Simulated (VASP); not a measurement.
Set up this calculation in VASP 6.6.1, as the native input.

```yaml
Task: single point
Functional: PBE
Potentials_or_basis: VASP PAW PBE potentials, release 64 (Zn, B)
Cutoff: 500 eV
k_mesh: 3 × 3 × 5
Occupations: gaussian, width 0.2 eV
Spin: no spin polarisation
Dipole_correction: no
Further_INCAR_settings: ALGO = Normal; EDIFF = 1e-06; NBANDS = 44
```

The structure of Zn2B3 lies in POSCAR:

```
Zn2B3
1.0
    5.9960030817      0.0000000000      0.0000000000
    0.0000000000      5.9960030817      0.0000000000
    0.0000000000      0.0000000000      3.1140315051
Zn B
4 6
Direct
    0.7853086871      0.2853086871      0.0000000000
    0.7146913129      0.7853086871      0.0000000000
    0.2146913129      0.7146913129      0.0000000000
    0.2853086871      0.2146913129      0.0000000000
    0.5948690169      0.0948690169      0.5000000000
    0.9051309831      0.5948690169      0.5000000000
    0.4051309831      0.9051309831      0.5000000000
    0.0948690169      0.4051309831      0.5000000000
    0.5000000000      0.5000000000      0.0000000000
    0.0000000000      0.0000000000      0.0000000000
```

The cell was generated, and may not be a known phase.

One way to write it, as run:

INCAR

```
PREC = Accurate ; ENCUT = 500
EDIFF = 1E-6 ; ISMEAR = 0
SIGMA = 0.2 ; LREAL = False
LASPH = True ; NELM = 120
ALGO = Normal ; ISIF = 2
LWAVE = False ; LCHARG = True
GGA = PE ; LELF = True
LVHAR = True ; NBANDS = 44
GGA_COMPAT = False
```

KPOINTS

```
Automatic mesh
0
Gamma
  3 3 5
```

Potentials or basis: VASP PAW PBE potentials, release 64 (Zn, B).

Launch:

```bash
$ cat potpaw_PBE.64/Zn/POTCAR potpaw_PBE.64/B/POTCAR > POTCAR
$ mpirun -np 1 vasp_std > vasp.out
```

It gave:

```json
{
 "Pressure": "0.5 GPa",
 "Largest force": "0.015 eV/Å",
 "Band gap on the k mesh": "zero (bands 33 and 34 overlap by 2.35 eV)"
}
```

Caveat: the k points lie up to 0.40 Å⁻¹ apart, too coarse for converged energies and pressures of a metal.

Run time: 55 s on 1 thread of Intel Xeon 8481C, with other jobs on the host, peak memory 0.22 GiB.
